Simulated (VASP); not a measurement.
# La3S3O in VASP: further runs

Runs on La3S3O. Level: PBEsol. Tasks: single point.

Everything below comes from runs of VASP 6.6.1. Logs are shortened: lines on timing, memory, paths and dates and some standing lists are left out, and cuts for length are marked.

## (1) The cell of the first run

The cell holds a slab with vacuum, 7 atoms: a = 4.105 Å, b = 4.105 Å, c = 27.379 Å, α = 90.00°, β = 90.00°, γ = 120.00°.

## (2) Single point, PBEsol

Contents of INCAR:

```
SYSTEM = La3S3O
ALGO = Normal
DIPOL = 0.5 0.5 0.482
EDIFF = 1E-6
ENCUT = 520
GGA = PS
IDIPOL = 3
ISIF = 2
ISMEAR = 0
LASPH = .True.
LCHARG = .True.
LDIPOL = .True.
LELF = .True.
LREAL = .False.
LVACPOTAV = .True.
LVHAR = .True.
LWAVE = .False.
NBANDS = 38
NELM = 80
PREC = Accurate
SIGMA = 0.1
```

Contents of KPOINTS:

```
k-points
0
Gamma
  9 9 1
  0 0 0
```

Contents of POSCAR:

```
La3S3O
1.0
    4.1048285555      0.0000000000      0.0000000000
   -2.0524142777      3.5548858072      0.0000000000
    0.0000000000      0.0000000000     27.3789462021
La S O
3 3 1
Direct
    0.3333333333      0.6666666667      0.3104575295
    0.0000000000      0.0000000000      0.4328719737
    0.6666666666      0.3333333333      0.5650268384
    0.6666666666      0.3333333333      0.3716647516
    0.3333333333      0.6666666667      0.4964250137
    0.0000000000      0.0000000000      0.6129832132
    0.2500000000      0.5000000000      0.5859399124
```

Potentials or basis: VASP PAW PBE potentials, release 64 (La, S, O).

Started as:

```sh
$ cat potpaw_PBE.64/La/POTCAR potpaw_PBE.64/S/POTCAR potpaw_PBE.64/O/POTCAR > POTCAR
$ mpirun -np 1 vasp_std > vasp.out
```

OUTCAR:

```text
SYSTEM = La3S3O
   EDIFF = 1E-6
   ENCUT = 520
   GGA = PS
   ISIF = 2
   ISMEAR = 0
   LASPH = .True.
   LREAL = .False.
   NELM = 80
   PREC = Accurate

 ion  position               nearest neighbor table
   1  0.333  0.667  0.310-   4 2.90   4 2.90   4 2.90
   2  0.000  0.000  0.433-   4 2.90   4 2.90   4 2.90   5 2.94   5 2.94   5 2.94
   3  0.667  0.333  0.565-   7 2.21   7 2.21   6 2.71   6 2.71   6 2.71   5 3.02   5 3.02   5 3.02

   4  0.667  0.333  0.372-   1 2.90   2 2.90   2 2.90   2 2.90   1 2.90   1 2.90
   5  0.333  0.667  0.496-   2 2.94   2 2.94   2 2.94   3 3.02   3 3.02   3 3.02
   6  0.000  0.000  0.613-   7 1.93   3 2.71   3 2.71   3 2.71
   7  0.250  0.500  0.586-   6 1.93   3 2.21   3 2.21

  LATTYP: Found a hexagonal cell.
 ALAT       =     4.1048285555
 C/A-ratio  =     6.6699365959

  Lattice vectors:

 A1 = (   4.1048285555,   0.0000000000,   0.0000000000)
 A2 = (  -2.0524142777,   3.5548858072,   0.0000000000)
 A3 = (   0.0000000000,   0.0000000000,  27.3789462021)

Analysis of symmetry for initial positions (statically):
=====================================================================
 Subroutine PRICEL returns:
 Original cell was already a primitive cell.

 Routine SETGRP: Setting up the symmetry group for a
 hexagonal supercell.

 Subroutine GETGRP returns: Found  2 space group operations
 (whereof  2 operations were pure point group operations)
 out of a pool of 24 trial point group operations.

The static configuration has the point symmetry C_1h.

Analysis of symmetry for dynamics (positions and initial velocities):
=====================================================================
 Subroutine PRICEL returns:
 Original cell was already a primitive cell.

 Routine SETGRP: Setting up the symmetry group for a
 hexagonal supercell.

 Subroutine GETGRP returns: Found  2 space group operations
 (whereof  2 operations were pure point group operations)
 out of a pool of 24 trial point group operations.

The dynamic configuration has the point symmetry C_1h.

 Subroutine INISYM returns: Found  2 space group operations
 (whereof  2 operations are pure point group operations),
[... 104 lines left out ...]
   NELM   =     80;   NELMIN=  2; NELMDL= -5     # of ELM steps
   EDIFF  = 0.1E-05   stopping-criterion for ELM
   LREAL  =      F    real-space projection
   EDIFFG = 0.1E-04   stopping-criterion for IOM
   NSW    =      0    number of steps for IOM
   IBRION =     -1    ionic relax: 0-MD 1-quasi-New 2-CG
   NFREE  =      0    steps in history (QN), initial steepest desc. (CG)
   ISIF   =      2    stress and relaxation
   ISYM   =      2    0-nonsym 1-usesym 2-fastsym
   POTIM  = 0.5000    time-step for ionic-motion
   TEBEG  =    0.0;   TEEND  =   0.0 temperature during run
   PSTRESS=    0.0 pullay stress
   NELECT =      57.0000    total number of electrons
   NUPDOWN=      -1.0000    fix difference up-down
   EMIN   =  10.00;   EMAX   =-10.00  energy-range for DOS
   EFERMI =   0.00;   METHOD = LEGACY
   ISMEAR =     0;   SIGMA  =   0.10  broadening in eV -4-tet -1-fermi 0-gaus
   EFERMI_NEDOS =   21; number of points for ismear=-14 and -15
   IALGO  =     38    algorithm
   IMIX   =      4    mixing-type and parameters
     AMIX     =   0.40;   BMIX     =  1.00
     AMIX_MAG =   1.60;   BMIX_MAG =  1.00
  volume/ion in A,a.u.               =      57.07       385.16
  Fermi-wavevector in a.u.,A,eV,Ry     =   0.855436  1.616539  9.956336  0.731770
  Thomas-Fermi vector in A             =   1.972185
   LORBIT       =      0    0 simple, 1 ext, 2 COOP (PROOUT), +10 PAW based schemes
   GGA     = PS    functional components
   LHFCALC =     F    Hartree Fock is set to
   AEXX    =    0.0000 exact exchange contribution
   IVDW    =     0    specifies the selected vdW correction
   LEPSILON=     F    determine dielectric tensor
   LRPA    =     F    only Hartree local field effects (RPA)
 non-spin polarized calculation
 Gauss-broadening in eV      SIGMA  =   0.10
  energy-cutoff  :      520.00
  volume of cell :      399.52
 maximum number of plane-waves:     10823
   NGX = 15   NGY = 15   NGZ =101

 number of electron      56.9999999 magnetization

 dipolmoment           0.000000      0.000000      0.122278 electrons x Angstroem

 Free energy of the ion-electron system (eV)
  ---------------------------------------------------
  ext. energy  EPLUGINS =         0.00000000
  ---------------------------------------------------
  free energy    TOTEN  =       -45.33046075 eV

  energy without entropy =      -45.31161400  energy(sigma->0) =      -45.32103737

 E-fermi :   0.8503     XC(G=0):  -4.6464

 val. band max:        0.8455798872   @ k =   0.0000   0.3333   0.0000
 cond. band min:       0.8616939432   @ k =  -0.3333   0.2222   0.0000
 fundamental gap:      0.0161140561
 Fermi energy:         0.8502774797

 k-point     1 :       0.0000    0.0000    0.0000
  band No.  band energies     occupation
      1     -32.6002      2.00000
      2     -32.1056      2.00000
      3     -31.1674      2.00000
      4     -19.1387      2.00000
      5     -16.8360      2.00000
      6     -16.1481      2.00000
[... 973 lines left out ...]
     37       2.3503      0.00000
     38       2.3884      0.00000

 [... further k-points ...]

------------------------ aborting loop because EDIFF is reached ----------------------------------------

  FORCE on cell =-STRESS in cart. coord.  units (eV):
  Direction    XX          YY          ZZ          XY          YZ          ZX
  --------------------------------------------------------------------------------------
  -------------------------------------------------------------------------------------
  Total        6.6726023      0.8974681      3.5638503      0.0000000      0.9797825      0.0000000
  in kB       26.7589097      3.5990856     14.2919874      0.0000000      3.9291884      0.0000000
  external PRESSURE =      14.8833276 kB  Pullay stress =       0.0000000 kB

 VOLUME and BASIS-vectors are now :
 -----------------------------------------------------------------------------
  energy-cutoff  :      520.00
  volume of cell :      399.52
      direct lattice vectors                 reciprocal lattice vectors
     4.104828556  0.000000000  0.000000000     0.243615534  0.140651494  0.000000000
    -2.052414278  3.554885807  0.000000000     0.000000000  0.281302988  0.000000000
     0.000000000  0.000000000 27.378946202     0.000000000  0.000000000  0.036524415

 POSITION                                       TOTAL-FORCE (eV/Angst)
 -----------------------------------------------------------------------------------
     -0.00000      2.36992      8.50000         0.000000      0.014123      0.519693
      0.00000      0.00000     11.85158         0.000000      0.031076     -0.191686
      2.05241      1.18496     15.46984        -0.000000     -0.946476     -1.898738
      2.05241      1.18496     10.17579        -0.000000     -0.009162     -0.152183
     -0.00000      2.36992     13.59159         0.000000      0.357444     -1.593056
      0.00000      0.00000     16.78283         0.000000      2.021705      1.191784
      0.00000      1.77744     16.04242        -0.000000     -1.468710      2.124186
 -----------------------------------------------------------------------------------
    total drift:                                0.000001      0.000015     -0.001451

  FREE ENERGIE OF THE ION-ELECTRON SYSTEM (eV)
  ---------------------------------------------------
  free  energy   TOTEN  =       -45.3304607460 eV

  energy  without entropy=      -45.3116140006  energy(sigma->0) =      -45.32103737

 vacuum level on the upper side and lower side of the slab         5.655         4.139
```

OSZICAR:

```text
N       E                     dE             d eps       ncg     rms          rms(c)
DAV:   1     0.817037976245E+03    0.81704E+03   -0.20112E+04  1900   0.153E+03
DAV:   2     0.285296005352E+03   -0.53174E+03   -0.47799E+03  2358   0.324E+02
DAV:   3     0.173558445962E+02   -0.26794E+03   -0.26255E+03  2968   0.242E+02
[... 38 lines left out ...]
DAV:  42    -0.453304618694E+02    0.10144E-04   -0.48115E-05  3696   0.450E-02    0.317E-02
DAV:  43    -0.453304599773E+02    0.18921E-05   -0.31983E-06  2568   0.148E-02    0.325E-02
DAV:  44    -0.453304617954E+02   -0.18181E-05   -0.23645E-06  2000   0.142E-02    0.300E-02
DAV:  45    -0.453304577349E+02    0.40605E-05   -0.24840E-05  3384   0.371E-02    0.267E-02
DAV:  46    -0.453304608155E+02   -0.30805E-05   -0.42999E-06  2544   0.177E-02    0.248E-02
DAV:  47    -0.453304607460E+02    0.69412E-07   -0.67326E-07  1960   0.104E-02
   1 F= -.45330461E+02 E0= -.45321037E+02  d E =-.188467E-01
```

Run time: 18 min. Hardware: 1 thread of AMD EPYC 9R45 (Zen 5), shared host; peak memory 0.71 GiB.

Results:

```yaml
Free_energy: -45.3305 eV
Largest_force: 2.582 eV/Å
Band_gap_on_the_k_mesh: zero (an odd number of electrons rules out a gap without spin polarisation)
```

Forces in eV/Å, atoms in the order of the input:
```
La   0.000  0.014  0.520
La   0.000  0.031 -0.192
La   0.000 -0.946 -1.899
S    0.000 -0.009 -0.152
S    0.000  0.357 -1.593
S    0.000  2.022  1.192
O    0.000 -1.469  2.124
```

Caveat: the PAW data sets were made with another functional, which shifts forces and pressure a little; spin-orbit coupling is left out, which moves the levels of the heavy elements; an odd number of electrons without spin polarisation forces a metal; a magnetic or distorted state may lie lower.

## (3) Single point, PBEsol

INCAR is that of step 2.

KPOINTS is that of step 2.

POSCAR is that of step 2.

Potentials or basis: VASP PAW PBE potentials, release 64 (La, S, O).

Started as:

```sh
$ cat potpaw_PBE.64/La/POTCAR potpaw_PBE.64/S/POTCAR potpaw_PBE.64/O/POTCAR > POTCAR
$ mpirun -np 1 vasp_std > vasp.out
```

OUTCAR:

```text
SYSTEM = La3S3O
   EDIFF = 1E-6
   ENCUT = 520
   GGA = PS
   ISIF = 2
   ISMEAR = 0
   LASPH = .True.
   LREAL = .False.
   NELM = 80
   PREC = Accurate

 ion  position               nearest neighbor table
   1  0.333  0.667  0.310-   4 2.90   4 2.90   4 2.90
   2  0.000  0.000  0.433-   4 2.90   4 2.90   4 2.90   5 2.94   5 2.94   5 2.94
   3  0.667  0.333  0.565-   7 2.21   7 2.21   6 2.71   6 2.71   6 2.71   5 3.02   5 3.02   5 3.02

   4  0.667  0.333  0.372-   1 2.90   2 2.90   2 2.90   2 2.90   1 2.90   1 2.90
   5  0.333  0.667  0.496-   2 2.94   2 2.94   2 2.94   3 3.02   3 3.02   3 3.02
   6  0.000  0.000  0.613-   7 1.93   3 2.71   3 2.71   3 2.71
   7  0.250  0.500  0.586-   6 1.93   3 2.21   3 2.21

  LATTYP: Found a hexagonal cell.
 ALAT       =     4.1048285555
 C/A-ratio  =     6.6699365959

  Lattice vectors:

 A1 = (   4.1048285555,   0.0000000000,   0.0000000000)
[... 189 lines left out ...]

 val. band max:        0.8455785983   @ k =   0.0000   0.3333   0.0000
 cond. band min:       0.8616924449   @ k =  -0.3333   0.2222   0.0000
 fundamental gap:      0.0161138465
 Fermi energy:         0.8502759301

 k-point     1 :       0.0000    0.0000    0.0000
  band No.  band energies     occupation
      1     -32.6002      2.00000
      2     -32.1056      2.00000
      3     -31.1674      2.00000
      4     -19.1387      2.00000
      5     -16.8359      2.00000
      6     -16.1481      2.00000
[... 973 lines left out ...]
     37       2.3503      0.00000
     38       2.3884      0.00000

 [... further k-points ...]

------------------------ aborting loop because EDIFF is reached ----------------------------------------

  FORCE on cell =-STRESS in cart. coord.  units (eV):
  Direction    XX          YY          ZZ          XY          YZ          ZX
  --------------------------------------------------------------------------------------
  -------------------------------------------------------------------------------------
  Total        6.6728439      0.8976371      3.5639541      0.0000000      0.9797986      0.0000000
  in kB       26.7598790      3.5997636     14.2924040      0.0000000      3.9292531      0.0000000
  external PRESSURE =      14.8840155 kB  Pullay stress =       0.0000000 kB

 VOLUME and BASIS-vectors are now :
 -----------------------------------------------------------------------------
  energy-cutoff  :      520.00
  volume of cell :      399.52
      direct lattice vectors                 reciprocal lattice vectors
     4.104828556  0.000000000  0.000000000     0.243615534  0.140651494  0.000000000
    -2.052414278  3.554885807  0.000000000     0.000000000  0.281302988  0.000000000
     0.000000000  0.000000000 27.378946202     0.000000000  0.000000000  0.036524415

 POSITION                                       TOTAL-FORCE (eV/Angst)
 -----------------------------------------------------------------------------------
     -0.00000      2.36992      8.50000         0.000000      0.014119      0.519673
      0.00000      0.00000     11.85158         0.000000      0.031079     -0.191650
      2.05241      1.18496     15.46984        -0.000000     -0.946470     -1.898812
      2.05241      1.18496     10.17579        -0.000000     -0.009158     -0.152141
     -0.00000      2.36992     13.59159         0.000000      0.357438     -1.593115
      0.00000      0.00000     16.78283         0.000000      2.021691      1.191824
      0.00000      1.77744     16.04242        -0.000000     -1.468700      2.124221
 -----------------------------------------------------------------------------------
    total drift:                                0.000001      0.000035     -0.001478

  FREE ENERGIE OF THE ION-ELECTRON SYSTEM (eV)
  ---------------------------------------------------
  free  energy   TOTEN  =       -45.3304608520 eV

  energy  without entropy=      -45.3116139917  energy(sigma->0) =      -45.32103742

 vacuum level on the upper side and lower side of the slab         5.655         4.139
```

OSZICAR:

```text
N       E                     dE             d eps       ncg     rms          rms(c)
DAV:   1     0.817037976245E+03    0.81704E+03   -0.20112E+04  1900   0.153E+03
DAV:   2     0.285296005351E+03   -0.53174E+03   -0.47799E+03  2358   0.324E+02
DAV:   3     0.173558445964E+02   -0.26794E+03   -0.26255E+03  2968   0.242E+02
[... 38 lines left out ...]
DAV:  42    -0.453304622284E+02    0.10694E-04   -0.48528E-05  3696   0.458E-02    0.317E-02
DAV:  43    -0.453304602100E+02    0.20184E-05   -0.32756E-06  2544   0.149E-02    0.325E-02
DAV:  44    -0.453304620488E+02   -0.18388E-05   -0.22092E-06  1984   0.141E-02    0.301E-02
DAV:  45    -0.453304579907E+02    0.40581E-05   -0.23776E-05  3376   0.362E-02    0.265E-02
DAV:  46    -0.453304610443E+02   -0.30536E-05   -0.37789E-06  2504   0.168E-02    0.249E-02
DAV:  47    -0.453304608520E+02    0.19227E-06   -0.62016E-07  1928   0.103E-02
   1 F= -.45330461E+02 E0= -.45321037E+02  d E =-.188469E-01
```

It took 18 min on 1 thread of Intel Xeon 6975P-C (Granite Rapids), shared host; peak memory 0.73 GiB.

Results:

- Free energy: -45.3305 eV
- Largest force: 2.583 eV/Å
- Band gap on the k mesh: zero (an odd number of electrons rules out a gap without spin polarisation)

Forces on the atoms (eV/Å):
```
La   0.000  0.014  0.520
La   0.000  0.031 -0.192
La   0.000 -0.946 -1.899
S    0.000 -0.009 -0.152
S    0.000  0.357 -1.593
S    0.000  2.022  1.192
O    0.000 -1.469  2.124
```

Caveat: the PAW data sets were made with another functional, which shifts forces and pressure a little; spin-orbit coupling is left out, which moves the levels of the heavy elements; an odd number of electrons without spin polarisation forces a metal; a magnetic or distorted state may lie lower.
